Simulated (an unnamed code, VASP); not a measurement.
**As in VASP and in the unnamed code**

```xyz
2
Lattice="1.8774 1.0839 3.7043 -1.8774 1.0839 3.7043 0.0000 -2.1678 3.7043" Properties=species:S:1:pos:R:3 pbc="T T T"
As    0.0000    0.0000    2.4941
As    0.0000    0.0000    8.6189
```

Alike in both runs: task electric field gradients; functional PBE; k mesh 12 × 12 × 12; occupations fermi-dirac, width 0.05 eV; no spin polarisation.

|  | VASP | unnamed code |
| --- | --- | --- |
| version | VASP 6.6.1 | unnamed code |
| potentials or method | VASP PAW PBE potentials, release 64 (As_d) | PAW with the unnamed code's default frozen-core files, scalar-relativistic |
| plane-wave cutoff (eV) | 400 | 420 |
| valence electrons in the cell | 30 | 30 |

```csv
,VASP,unnamed code,unnamed code less VASP
rms of the force components (eV/Å),0.148,0.139,-0.0090
size of Vzz on the site where it differs most (V/Å²),55.9,58.6,+2.69
```

Atom by atom the forces differ by 0.009 eV/Å (rms over components).

How long it took:

|  | VASP | unnamed code |
| --- | --- | --- |
| wall time | not given | 11 s |
| run on | 1 core | 1 thread |
| processor | Intel Xeon Platinum 8259CL (Skylake/Cascade Lake) | Arm Neoverse V2 |
| launch command | `mpirun -np 1 vasp_std > vasp.out` | `dft run input.yaml --threads 1 --pin off --max-ram 2048MiB --backend cpu --events-out ev --progress --plain --runs-dir out` |

Each run was timed once on a shared host, so it is rough. A run may also have computed things that aren't shown. The unnamed code was a development build.
